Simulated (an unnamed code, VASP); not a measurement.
# PbW: VASP beside the unnamed code

```
Pb W
1.0
     0.00000    2.87627    2.87627
     2.87627    0.00000    2.87627
     2.87627    2.87627    0.00000
Pb W
1 1
Direct
  0.00000 0.00000 0.00000
  0.50000 0.50000 0.50000
```

Alike in both runs: task relaxation of cell and atoms; functional PBE; k mesh 6 × 6 × 6; occupations gaussian, width 0.1 eV; no spin polarisation.

|  | VASP | unnamed code |
| --- | --- | --- |
| version | VASP 6.6.1 | unnamed code |
| potentials or method | VASP PAW PBE potentials, release 64 (Pb_d, W_sv) | scalar-relativistic, plane waves, PAW |
| plane-wave cutoff (eV) | 600 | 420 |
| valence electrons in the cell | 28 | 28 |

|  | VASP | unnamed code | unnamed code less VASP |
| --- | --- | --- | --- |
| gap on the k mesh at the Fermi level, each at its own relaxed structure (eV) | none | none | - |
| relaxed volume (Å³/atom) | 22.82 | 22.77 | -0.046 |
| relaxed length of the cell vector where the two differ most in proportion (Å) | 4.011 | 4.009 | -0.0027 |

A gap of «none» marks a metal or a gap that the smearing closes.

Neither program's run includes spin-orbit coupling.

Cost of the runs:

|  | VASP | unnamed code |
| --- | --- | --- |
| wall time | not given | 3.1 s |
| run on | 1 core | 1 thread |
| processor | Intel Xeon Platinum 8259CL (Skylake/Cascade Lake) | Intel Xeon 6975P-C (Granite Rapids) |
| launch command | `mpirun -np 1 vasp_std > vasp.out` | `dft run input.yaml --threads 1 --pin off --max-ram 2560MiB --backend cpu --events-out ev --progress --plain --runs-dir out` |

Each time is that of a single run on a shared host, so it is rough. The unnamed code's time covers its whole relaxation, of 5 steps. The unnamed code was a development build.
